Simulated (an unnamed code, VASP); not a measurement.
## Li in VASP and in the unnamed code

```
CELL_PARAMETERS angstrom
1.52748 -2.65634 0.00000
1.52748 2.65634 0.00000
0.00000 0.00000 4.98609
ATOMIC_POSITIONS crystal
Li 0.83439 0.16561 0.75000
Li 0.16561 0.83439 0.25000
```

Alike in both runs: task relaxation of cell and atoms; functional PBEsol; k mesh 16 × 16 × 8; occupations gaussian, width 0.1 eV; no spin polarisation.

|  | VASP | unnamed code |
| --- | --- | --- |
| version | VASP 6.6.1 | unnamed code |
| potentials or method | VASP PAW PBE potentials, release 64 (Li_sv) | scalar-relativistic, plane waves, PAW |
| plane-wave cutoff (eV) | 600 | 420 |
| valence electrons in the cell | 6 | 6 |

VASP gave:

- gap on the k mesh at the Fermi level, each at its own relaxed structure (eV): none
- relaxed volume (Å³/atom): 20.02
- relaxed length of the cell vector where the two differ most in proportion (Å): 3.049

Task: Estimate the unnamed code's values.

Result: gap on the k mesh at the Fermi level, each at its own relaxed structure (eV): none; relaxed volume (Å³/atom): 20.23; relaxed length of the cell vector where the two differ most in proportion (Å): 3.064.

VASP's potentials were made for PBE, not for PBEsol. A gap of «none» marks a metal or a gap that the smearing closes.

Noted on VASP's run: the cutoff is under 1.25 times that of the potentials, so the pressure is a little rough.
